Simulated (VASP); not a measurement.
Here is a VASP 6.6.1 calculation.

File INCAR:

```
PREC = Accurate
ENCUT = 600
EDIFF = 1E-6
ISMEAR = -1
SIGMA = 0.1
LREAL = False
LASPH = True
NELM = 200
ALGO = Normal
ISIF = 2
LWAVE = False
LCHARG = False
ISPIN = 2
MAGMOM = 2.5 2.5
LORBIT = 11
LMAXMIX = 4
GGA = PE
NBANDS = 19
GGA_COMPAT = False
```

Contents of KPOINTS:

```
regular mesh
0
Gamma
  4 4 4
```

POSCAR

```
Fe
1.0
    2.8300000000      0.0000000000      0.0000000000
    0.0000000000      2.8300000000      0.0000000000
    0.0000000000      0.0000000000      2.8300000000
Fe
2
Direct
    0.9870800100      0.0122768100      0.0093206600
    0.4913452000      0.4998387000      0.4982152300
```

Potentials or basis: VASP PAW PBE potentials, release 64 (Fe).

The run is started by

```bash
$ cat potpaw_PBE.64/Fe/POTCAR > POTCAR
$ mpirun -np 1 vasp_std > vasp.out
```

Problem. What does it give for the largest force?

Solution. 0.402 eV/Å.

Problem. Predict the site moments.

Solution. Fe +2.03 μB.

Forces in eV/Å, atoms in the order of the input:
```
Fe   0.099 -0.290 -0.259
Fe  -0.099  0.290  0.259
```

Caveat: the k points lie up to 0.56 Å⁻¹ apart.

Timing: the PBE single point behind this (2 atoms in its input) took 14 s of wall time on one MPI rank of Intel Xeon 8481C. The host was shared with other jobs.
